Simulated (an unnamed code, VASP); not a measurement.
# Two plane-wave programs on Ir4W

The input INCAR:

```
PREC     = Accurate       # precision mode
ENCUT    = 500            # plane-wave cutoff, eV
EDIFF    = 1E-6           # SCF threshold, eV
ISMEAR   = 0              # smearing method
SIGMA    = 0.1            # smearing width, eV
LREAL    = F              # projectors in reciprocal space
LASPH    = T              # aspherical terms in the spheres
NELM     = 200            # most SCF steps
ALGO     = Normal         # electronic algorithm
ISIF     = 2              # what is computed and relaxed
LWAVE    = F              # write WAVECAR
LCHARG   = F              # write CHGCAR
ISPIN    = 2              # spin polarisation
MAGMOM   = 1 1 1 1 0      # initial moments
LORBIT   = 11             # projections on sites
LMAXMIX  = 4              # l up to which the mixer works
GGA      = PE             # functional
NBANDS   = 37             # bands
GGA_COMPAT= F
```

File KPOINTS:

```
Automatic mesh
0
Gamma
  6 6 6
```

Contents of POSCAR:

```
Ir4W
1.0
    0.0000000000      4.4316818150      4.4796126306
    2.3201622571      0.0000000000      4.4796126306
    2.3201622571      4.4316818150      0.0000000000
Ir W
4 1
Direct
    0.2578392770      0.2578392770      0.7421607230
    0.6507067162      0.2620995641      0.7379004359
    0.2620995641      0.6507067162      0.3492932838
    0.9534023080      0.9534023080      0.0465976920
    0.6457820948      0.6457820948      0.3542179052
```

Input for the unnamed code:

```yaml
crystal:
  lattice:
    - [0.0, 4.431681815, 4.4796126306]
    - [2.3201622571, 0.0, 4.4796126306]
    - [2.3201622571, 4.431681815, 0.0]
  atoms:
    - { symbol: Ir, position: [0.257839277, 0.257839277, 0.742160723], spin: 1.0 }
    - { symbol: Ir, position: [0.6507067162, 0.2620995641, 0.7379004359], spin: 1.0 }
    - { symbol: Ir, position: [0.2620995641, 0.6507067162, 0.3492932838], spin: 1.0 }
    - { symbol: Ir, position: [0.953402308, 0.953402308, 0.046597692], spin: 1.0 }
    - { symbol: W, position: [0.6457820948, 0.6457820948, 0.3542179052] }
basis:
  ecutwfc: 420
kpoints:
  mp_grid: { grid: [6, 6, 6] }
hamiltonian:
  xc: pbe
scf:
  occupations: { method: gaussian, width: 0.1 }
  lower_state_search: "off"
output:
  forces: true
  stress: true
  eigenvalues: true
  populations: true
magnetization:
  spin_polarized: true
```

Alike in both runs: task single point; functional PBE; k mesh 6 × 6 × 6; occupations gaussian, width 0.1 eV; collinear spin.

```csv
,VASP,unnamed code
version,VASP 6.6.1,unnamed code
potentials or method,"VASP PAW PBE potentials, release 64 (Ir, W_sv)","scalar-relativistic, plane waves, PAW"
plane-wave cutoff (eV),500,420
valence electrons in the cell,50,82
```

```csv
,VASP,unnamed code,unnamed code less VASP
gap on the k mesh at the Fermi level (eV),none,none,-
pressure (GPa),0.5,0.1,-0.43
rms of the force components (eV/Å),0.040,0.007,-0.0329
net moment per atom (μB),0.00,0.00,0.000
```

Atom by atom the forces differ by 0.040 eV/Å (rms over components). A gap of «none» marks a metal or a gap that the smearing closes. VASP's potentials hold 50 valence electrons a cell and the unnamed code's 82, so a difference there can come from the potentials and not from the codes. The unnamed code's warnings: seeded moment not kept.

Neither program's run includes spin-orbit coupling.

Time and hardware:

- unnamed code: 25 s of wall time on 4 threads of an Arm Neoverse V1, started by `dft run input.yaml --threads 4 --pin off --max-ram 8192MiB --backend cpu --events-out ev --progress --plain --runs-dir out`.

Each time is that of a single run on a host shared with other jobs, which can slow it. A time includes anything else that the run computed. The unnamed code was a development build. These times show the scale of the cost.
